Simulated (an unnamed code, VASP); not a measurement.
Two plane-wave programs on Tl2Ga

```
Tl Ga
1.0
     4.23512    0.00000    0.00000
    -2.11756    3.66772    0.00000
     0.00000    0.00000    4.57281
Tl Ga
2 1
Direct
  0.33333 0.66667 0.50000
  0.66667 0.33333 0.50000
  0.00000 0.00000 0.00000
```

Alike in both runs: task relaxation of cell and atoms; functional PBE; k mesh 6 × 6 × 4; occupations gaussian, width 0.1 eV; no spin polarisation.

```csv
,VASP,unnamed code
version,VASP 6.6.1,unnamed code
potentials or method,"VASP PAW PBE potentials, release 64 (Tl_d, Ga_d), cutoff 600 eV","scalar-relativistic, plane waves, PAW"
valence electrons in the cell,39,39
```

```tsv
	VASP	unnamed code	unnamed code less VASP
gap on the k mesh at the Fermi level, each at its own relaxed structure (eV)	none	none	-
relaxed volume (Å³/atom)	28.48	28.78	+0.299
relaxed cell length with the largest relative difference (Å)	5.626	5.666	+0.0398
```

A gap of «none» marks a metal or a gap that the smearing closes.

Spin-orbit coupling is off throughout. Noted on VASP's run: the volume moved by over 15 %.

How long it took:

|  | VASP | unnamed code |
| --- | --- | --- |
| wall time | not given | 38 s |
| run on | 1 core | 1 thread |
| processor | Intel Xeon 6975P-C (Granite Rapids) | Intel Xeon Platinum 8375C (Ice Lake) |
| launch command | `mpirun -np 1 vasp_std > vasp.out` | `dft run input.yaml --threads 1 --pin off --max-ram 2560MiB --backend cpu --events-out ev --progress --plain --runs-dir out` |

Each time is that of a single run on a host shared with other jobs, which can slow it. The unnamed code's time covers its whole relaxation, of 15 steps. The unnamed code was a development build.
